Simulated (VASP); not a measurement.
# BN (P6_3mc) in VASP: a series of runs

The runs below take BN through single point, with PBE.

Everything below comes from runs of VASP 6.6.1. Logs are shortened: lines on timing, memory, paths and dates and some standing lists are left out, and cuts for length are marked.

## (1) The cell of the first run

Symmetry: P6_3mc, No. 186, hexagonal system. Conventional cell: a = 2.541 Å, b = 2.541 Å, c = 4.269 Å, α = 90.00°, β = 90.00°, γ = 120.00°. B (site symmetry 3m) has 4 N at 1.45 to 1.62 Å within 1.9 Å. Within 1.9 Å of N (site symmetry 3m) lie 4 B at 1.45 to 1.62 Å.

## (2) Single point, PBE

File INCAR:

```
ALGO = Normal
EDIFF = 1E-6
ENCUT = 600
GGA = PE
GGA_COMPAT = F
ISIF = 2
ISMEAR = 0
LASPH = T
LCHARG = F
LREAL = F
LWAVE = F
NBANDS = 16
NELM = 120
PREC = Accurate
SIGMA = 0.05
```

File KPOINTS:

```
k-points
0
Gamma
  12 12 6
```

File POSCAR:

```
BN
1.0
    2.5411645480      0.0000000000      0.0000000000
   -1.2705822740      2.2007130538      0.0000000000
    0.0000000000      0.0000000000      4.2694105571
B N
2 2
Direct
    0.6666666667      0.3333333333      0.9998064452
    0.3333333333      0.6666666667      0.4998064452
    0.6666666667      0.3333333333      0.6607002997
    0.3333333333      0.6666666667      0.1607002997
```

Potentials or basis: VASP PAW PBE potentials, release 64 (B, N).

Command:

```console
$ cat potpaw_PBE.64/B/POTCAR potpaw_PBE.64/N/POTCAR > POTCAR
$ mpirun -np 1 vasp_std > vasp.out
```

OUTCAR:

```text
EDIFF = 1E-6
   ENCUT = 600
   GGA = PE
   ISIF = 2
   ISMEAR = 0
   LASPH = T
   LREAL = F
   NELM = 120
   PREC = Accurate

 ion  position               nearest neighbor table
   1  0.667  0.333  1.000-   3 1.45   4 1.62   4 1.62   4 1.62
   2  0.333  0.667  0.500-   4 1.45   3 1.62   3 1.62   3 1.62
   3  0.667  0.333  0.661-   1 1.45   2 1.62   2 1.62   2 1.62
   4  0.333  0.667  0.161-   2 1.45   1 1.62   1 1.62   1 1.62

  LATTYP: Found a hexagonal cell.
 ALAT       =     2.5411645480
 C/A-ratio  =     1.6801000000

  Lattice vectors:

 A1 = (   2.5411645480,   0.0000000000,   0.0000000000)
 A2 = (  -1.2705822740,   2.2007130538,   0.0000000000)
 A3 = (   0.0000000000,   0.0000000000,   4.2694105571)

Analysis of symmetry for initial positions (statically):
=====================================================================
 Subroutine PRICEL returns:
 Original cell was already a primitive cell.

 Routine SETGRP: Setting up the symmetry group for a
 hexagonal supercell.

 Subroutine GETGRP returns: Found 12 space group operations
 (whereof  6 operations were pure point group operations)
 out of a pool of 24 trial point group operations.

The static configuration has the point symmetry C_3v.
 The point group associated with its full space group is C_6v.

Analysis of symmetry for dynamics (positions and initial velocities):
=====================================================================
 Subroutine PRICEL returns:
 Original cell was already a primitive cell.

 Routine SETGRP: Setting up the symmetry group for a
 hexagonal supercell.

 Subroutine GETGRP returns: Found 12 space group operations
 (whereof  6 operations were pure point group operations)
 out of a pool of 24 trial point group operations.

The dynamic configuration has the point symmetry C_3v.
 The point group associated with its full space group is C_6v.

 Subroutine INISYM returns: Found 12 space group operations
 (whereof  6 operations are pure point group operations),
 and found     1 'primitive' translations

----------------------------------------------------------------------------------------

                                     Primitive cell

  volume of cell :      23.8761

  direct lattice vectors                    reciprocal lattice vectors
     2.541164548  0.000000000  0.000000000     0.393520365  0.227199089  0.000000000
    -1.270582274  2.200713054  0.000000000     0.000000000  0.454398177  0.000000000
     0.000000000  0.000000000  4.269410557     0.000000000  0.000000000  0.234224370

  length of vectors
     2.541164548  2.541164548  4.269410557     0.454398177  0.454398177  0.234224370

  position of ions in fractional coordinates (direct lattice)
     0.666666667  0.333333333  0.999806445
     0.333333333  0.666666667  0.499806445
     0.666666667  0.333333333  0.660700300
     0.333333333  0.666666667  0.160700300

  ion indices of the primitive-cell ions
   primitive index   ion index
                 1           1
                 2           2
                 3           3
                 4           4

----------------------------------------------------------------------------------------

 KPOINTS: k-points

Automatic generation of k-mesh.
 Grid dimensions read from file:
 generate k-points for:   12   12    6

 Generating k-lattice:

  Cartesian coordinates                     Fractional coordinates (reciprocal lattice)
     0.032793364  0.018933257  0.000000000     0.083333333  0.000000000  0.000000000
     0.000000000  0.037866515  0.000000000     0.000000000  0.083333333  0.000000000
     0.000000000  0.000000000  0.039037395     0.000000000  0.000000000  0.166666667

  Length of vectors
     0.037866515  0.037866515  0.039037395

  Shift w.r.t. Gamma in fractional coordinates (k-lattice)
     0.000000000  0.000000000  0.000000000

 Subroutine IBZKPT returns following result:
 ===========================================

 Found     76 irreducible k-points:

 Following reciprocal coordinates:
            Coordinates               Weight
  0.000000  0.000000  0.000000      1.000000
  0.083333  0.000000  0.000000      6.000000
  0.166667 -0.000000  0.000000      6.000000
  0.250000  0.000000  0.000000      6.000000
  0.333333  0.000000  0.000000      6.000000
  0.416667  0.000000  0.000000      6.000000
[... 16 lines left out ...]
  0.250000  0.000000  0.166667     12.000000
  0.333333  0.000000  0.166667     12.000000
 [... further k-points ...]
   k-points           NKPTS =     76   k-points in BZ     NKDIM =     76   number of bands    NBANDS=     16
   number of dos      NEDOS =    301   number of ions     NIONS =      4
   total plane-waves  NPLWV =  14400
   dimension x,y,z NGX =    20 NGY =   20 NGZ =   36
   dimension x,y,z NGXF=    40 NGYF=   40 NGZF=   72
   ions per type =               2   2
   NGX,Y,Z   is equivalent  to a cutoff of  13.08, 13.08, 14.02 a.u.
   NGXF,Y,Z  is equivalent  to a cutoff of  26.17, 26.17, 28.04 a.u.
 SYSTEM =  unknown system
   PREC   = accura    normal or accurate (medium, high low for compatibility)
   ISTART =      0    job   : 0-new  1-cont  2-samecut
   ICHARG =      2    charge: 1-file 2-atom 10-const
   ISPIN  =      1    spin polarized calculation?
   LNONCOLLINEAR =      F non collinear calculations
   LSORBIT =      F    spin-orbit coupling
   LASPH  =      T    aspherical Exc in radial PAW
   ENCUT  =  600.0 eV  44.10 Ry    6.64 a.u.   5.08  5.08  8.53*2*pi/ulx,y,z
   NELM   =    120;   NELMIN=  2; NELMDL= -5     # of ELM steps
   EDIFF  = 0.1E-05   stopping-criterion for ELM
   LREAL  =      F    real-space projection
   EDIFFG = 0.1E-04   stopping-criterion for IOM
   NSW    =      0    number of steps for IOM
   IBRION =     -1    ionic relax: 0-MD 1-quasi-New 2-CG
   NFREE  =      0    steps in history (QN), initial steepest desc. (CG)
   ISIF   =      2    stress and relaxation
   ISYM   =      2    0-nonsym 1-usesym 2-fastsym
   POTIM  = 0.5000    time-step for ionic-motion
   TEBEG  =    0.0;   TEEND  =   0.0 temperature during run
   PSTRESS=    0.0 pullay stress
   NELECT =      16.0000    total number of electrons
   NUPDOWN=      -1.0000    fix difference up-down
   EMIN   =  10.00;   EMAX   =-10.00  energy-range for DOS
   EFERMI =   0.00;   METHOD = LEGACY
   ISMEAR =     0;   SIGMA  =   0.05  broadening in eV -4-tet -1-fermi 0-gaus
   EFERMI_NEDOS =   21; number of points for ismear=-14 and -15
   IALGO  =     38    algorithm
   IMIX   =      4    mixing-type and parameters
     AMIX     =   0.40;   BMIX     =  1.00
     AMIX_MAG =   1.60;   BMIX_MAG =  1.00
  volume/ion in A,a.u.               =       5.97        40.28
  Fermi-wavevector in a.u.,A,eV,Ry     =   1.432606  2.707233 27.924055  2.052360
  Thomas-Fermi vector in A             =   2.552215
   LORBIT       =      0    0 simple, 1 ext, 2 COOP (PROOUT), +10 PAW based schemes
   GGA     = PE    functional components
   LHFCALC =     F    Hartree Fock is set to
   AEXX    =    0.0000 exact exchange contribution
   IVDW    =     0    specifies the selected vdW correction
   LEPSILON=     F    determine dielectric tensor
   LRPA    =     F    only Hartree local field effects (RPA)
 non-spin polarized calculation
 Gauss-broadening in eV      SIGMA  =   0.05
  energy-cutoff  :      600.00
  volume of cell :       23.88
 maximum number of plane-waves:       818
   NGX = 11   NGY = 11   NGZ = 17

 number of electron      16.0000001 magnetization

 Free energy of the ion-electron system (eV)
  ---------------------------------------------------
  ext. energy  EPLUGINS =         0.00000000
  ---------------------------------------------------
  free energy    TOTEN  =       -34.22023446 eV

  energy without entropy =      -34.22023446  energy(sigma->0) =      -34.22023446

 E-fermi :   8.4913     XC(G=0): -12.7749

 val. band max:        8.1658481641   @ k =   0.0000   0.0000   0.0000
 cond. band min:      10.9250997603   @ k =   0.3333   0.3333   0.0000
 fundamental gap:      2.7592515962
 Fermi energy:         8.4912935765

 k-point     1 :       0.0000    0.0000    0.0000
  band No.  band energies     occupation
      1     -12.8467      2.00000
      2      -8.9508      2.00000
      3      -3.8274      2.00000
      4       5.4335      2.00000
      5       5.7698      2.00000
      6       5.7698      2.00000
[... 8 lines left out ...]
     15      19.6716      0.00000
     16      23.3852      0.00000

 k-point     2 :       0.0833    0.0000    0.0000
  band No.  band energies     occupation
      1     -12.6939      2.00000
      2      -8.8294      2.00000
      3      -3.6843      2.00000
      4       5.0413      2.00000
      5       5.3210      2.00000
      6       5.4920      2.00000
[... 8 lines left out ...]
     15      20.0595      0.00000
     16      23.1609      0.00000

 k-point     3 :       0.1667   -0.0000    0.0000
  band No.  band energies     occupation
      1     -12.2408      2.00000
      2      -8.4819      2.00000
      3      -3.2605      2.00000
      4       3.3417      2.00000
      5       4.8427      2.00000
      6       4.8849      2.00000
[... 8 lines left out ...]
     15      21.0411      0.00000
     16      22.7955      0.00000

 k-point     4 :       0.2500    0.0000    0.0000
  band No.  band energies     occupation
      1     -11.5057      2.00000
      2      -7.9708      2.00000
      3      -2.5751      2.00000
      4       1.3271      2.00000
      5       3.8831      2.00000
      6       4.1173      2.00000
[... 8 lines left out ...]
     15      22.2504      0.00000
     16      23.2192      0.00000
[... 324 lines left out ...]
 k-point    22 :       0.1667   -0.0000    0.1667
  band No.  band energies     occupation
      1     -12.0862      2.00000
      2      -8.9716      2.00000
      3      -2.5383      2.00000
      4       3.4664      2.00000
      5       4.3268      2.00000
      6       4.9847      2.00000
[... 8 lines left out ...]
     15      20.6674      0.00000
     16      22.8079      0.00000

 k-point    23 :       0.2500    0.0000    0.1667
  band No.  band energies     occupation
      1     -11.3559      2.00000
      2      -8.4081      2.00000
      3      -1.9714      2.00000
      4       1.5150      2.00000
      5       3.3002      2.00000
      6       4.2678      2.00000
[... 8 lines left out ...]
     15      21.8348      0.00000
     16      23.1730      0.00000

 k-point    24 :       0.3333    0.0000    0.1667
  band No.  band energies     occupation
      1     -10.3931      2.00000
      2      -7.7946      2.00000
      3      -1.5324      2.00000
      4       0.0086      2.00000
      5       1.7262      2.00000
      6       3.6625      2.00000
[... 8 lines left out ...]
     15      22.8603      0.00000
     16      23.7630      0.00000

 [... further k-points ...]
[... 5 lines left out ...]
  --------------------------------------------------------------------------------------
  -------------------------------------------------------------------------------------
  Total        0.8471654      0.8471654      0.2915301      0.0000000      0.0000000      0.0000000
  in kB       56.8479337     56.8479337     19.5627451      0.0000000      0.0000000      0.0000000
  external PRESSURE =      44.4195375 kB  Pullay stress =       0.0000000 kB

 VOLUME and BASIS-vectors are now :
 -----------------------------------------------------------------------------
  energy-cutoff  :      600.00
  volume of cell :       23.88
      direct lattice vectors                 reciprocal lattice vectors
     2.541164548  0.000000000  0.000000000     0.393520365  0.227199089  0.000000000
    -1.270582274  2.200713054  0.000000000     0.000000000  0.454398177  0.000000000
     0.000000000  0.000000000  4.269410557     0.000000000  0.000000000  0.234224370

 POSITION                                       TOTAL-FORCE (eV/Angst)
 -----------------------------------------------------------------------------------
      1.27058      0.73357      4.26858        -0.000000      0.000000      4.380794
     -0.00000      1.46714      2.13388         0.000000     -0.000000      4.380794
      1.27058      0.73357      2.82080         0.000000     -0.000000     -4.380794
     -0.00000      1.46714      0.68610        -0.000000      0.000000     -4.380794
 -----------------------------------------------------------------------------------
    total drift:                               -0.000000     -0.000000     -0.000249

  FREE ENERGIE OF THE ION-ELECTRON SYSTEM (eV)
  ---------------------------------------------------
  free  energy   TOTEN  =       -34.2202344605 eV

  energy  without entropy=      -34.2202344605  energy(sigma->0) =      -34.22023446
```

Run time: 22 s. Hardware: 1 thread of Intel Xeon 8481C, shared host; peak memory 0.15 GiB.

Results:

| Quantity | Value |
| --- | --- |
| Free energy | -34.2202 eV |
| Pressure | 4.4 GPa |
| Largest force | 4.381 eV/Å |
| Band gap on the k mesh | 2.76 eV (least direct gap 6.97 eV) |

Forces on the atoms (eV/Å):
```
B    0.000  0.000  4.381
B    0.000  0.000  4.381
N    0.000  0.000 -4.381
N    0.000  0.000 -4.381
```

Caveat: the cell stands under pressure; forces of over 1 eV/Å act on the atoms, so gaps and moduli don't describe the material at rest. A k mesh can miss the band edges.

(Continued in part 2 of 4.)
